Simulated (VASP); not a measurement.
Cd2SeO, 4 atoms in the cell. Symmetry: P3m1, No. 156, trigonal system. The conventional cell has a = 3.933 Å, b = 3.933 Å, c = 6.549 Å, α = 90.00°, β = 90.00°, γ = 120.00°. Within 2.9 Å of O (site symmetry 3m) lie 4 Cd at 2.17 to 2.33 Å. Se (site symmetry 3m) has 4 Cd at 2.58 to 2.65 Å within 3.4 Å. Cd (site symmetry 3m) has 1 O at 2.17 Å and 3 Se at 2.58 Å within 2.9 Å. Cd (site symmetry 3m) has 3 O at 2.33 Å and 1 Se at 2.65 Å within 3.1 Å. 

```yaml
Program: VASP 6.6.1
Task: single point
Functional: PBE
Potentials_or_basis: VASP PAW PBE potentials, release 64 (O, Se, Cd)
Cutoff: 600 eV
k_mesh: 6 × 6 × 2
Occupations: fermi-dirac, width 0.02 eV
Spin: no spin polarisation
Dipole_correction: no
Further_INCAR_settings: ALGO = Normal; EDIFF = 1e-06; NBANDS = 26
```

Potentials or basis: VASP PAW PBE potentials, release 64 (O, Se, Cd).

Command:

```sh
$ cat potpaw_PBE.64/O/POTCAR potpaw_PBE.64/Se/POTCAR potpaw_PBE.64/Cd/POTCAR > POTCAR
$ mpirun -np 1 vasp_std > vasp.out
```

Hardware: 1 thread of Intel(R) Xeon(R) Processor (Emerald Rapids), with other jobs on the host.

**Question.** Estimate the wall time of this run.

**Answer.** It took 50 s on 1 thread of Intel(R) Xeon(R) Processor (Emerald Rapids), with other jobs on the host, peak memory 0.24 GiB. Counts: scf iterations 15, k points 14.
